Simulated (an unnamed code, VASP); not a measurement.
# One calculation of MoS2, two programs

The input INCAR:

```
SYSTEM = MoS2
  PREC = Accurate
  ENCUT = 520
  EDIFF = 1E-6
  ISMEAR = 0
  SIGMA = 0.02
  LREAL = .FALSE.
  LASPH = .TRUE.
  NELM = 80
  ALGO = Normal
  ISIF = 2
  LWAVE = .FALSE.
  LCHARG = .FALSE.
  LDIPOL = .TRUE.
  IDIPOL = 3
  DIPOL = 0.5 0.5 0.500
  IBRION = 2
  NSW = 100
  EDIFFG = -0.004
  KPAR = 4
```

The input KPOINTS:

```
regular mesh
0
G
  12 12 1
  0 0 0
```

The input POSCAR:

```
MoS2
1.0
    3.1916000000      0.0000000000      0.0000000000
   -1.5958000000      2.7640066787      0.0000000000
    0.0000000000      0.0000000000     33.4240000000
S Mo
6 3
Direct
    0.6666666667      0.3333333333      0.2692675921
    0.6666666667      0.3333333333      0.3629128770
    0.3333333333      0.6666666667      0.4531773576
    0.3333333333      0.6666666667      0.5468226424
    0.6666666667      0.3333333333      0.6370871230
    0.6666666667      0.3333333333      0.7307324079
    0.3333333333      0.6666666667      0.3160902346
    0.6666666667      0.3333333333      0.5000000000
    0.3333333333      0.6666666667      0.6839097654
```

Input for the unnamed code:

```yaml
crystal:
  lattice:
    - [3.1916, 0.0, 0.0]
    - [-1.5958, 2.7640066787, 0.0]
    - [0.0, 0.0, 33.424]
  atoms:
    - { symbol: S, position: [0.6666666667, 0.3333333333, 0.2692675921] }
    - { symbol: Mo, position: [0.3333333333, 0.6666666667, 0.3160902346] }
    - { symbol: S, position: [0.6666666667, 0.3333333333, 0.362912877] }
    - { symbol: S, position: [0.3333333333, 0.6666666667, 0.4531773576] }
    - { symbol: Mo, position: [0.6666666667, 0.3333333333, 0.5] }
    - { symbol: S, position: [0.3333333333, 0.6666666667, 0.5468226424] }
    - { symbol: S, position: [0.6666666667, 0.3333333333, 0.637087123] }
    - { symbol: Mo, position: [0.3333333333, 0.6666666667, 0.6839097654] }
    - { symbol: S, position: [0.6666666667, 0.3333333333, 0.7307324079] }
  periodic: [true, true, false]
scf:
  occupations: { method: gaussian, width: 0.02 }
  n_extra_bands: 6
output:
  forces: true
  stress: false
  write_density: true
  write_potential: true
  elf: true
  volumetric_format: npy
kpoints:
  mp_grid: { grid: [12, 12, 1] }
hamiltonian:
  xc: lda
relax:
  f_tol: 0.004
  max_steps: 100
```

Alike in both runs: task relaxation of the atoms; functional LDA; k mesh 12 × 12 × 1; occupations gaussian, width 0.02 eV; no spin polarisation.

|  | VASP | unnamed code |
| --- | --- | --- |
| version | VASP 6.6.1 | unnamed code |
| potentials or method | VASP PAW LDA potentials, release 64 (S, Mo_sv) | scalar-relativistic, plane waves, PAW |
| plane-wave cutoff (eV) | 520 | 420 |
| valence electrons in the cell | 78 | 78 |

|  | VASP | unnamed code | unnamed code less VASP |
| --- | --- | --- | --- |
| gap on the k mesh at the Fermi level, each at its own relaxed structure (eV) | 0.72 | 0.70 | -0.021 |

LDA's correlation is that of Perdew and Zunger in VASP and of Perdew and Wang (1992) in the unnamed code. The unnamed code's warnings: slab cell height set, xc potential rough in thin density.

How long it took:

- unnamed code: 52 s of wall time on 8 threads of an Arm Neoverse V1, started by `dft run input.yaml --threads 8 --pin off --max-ram 24576MiB --backend cpu --events-out ev --progress --plain --runs-dir out`.

Each run was timed once on a host shared with other jobs, which can slow it. The unnamed code's time covers its whole relaxation, of 7 steps. The unnamed code was a development build. These times show the scale of the cost.
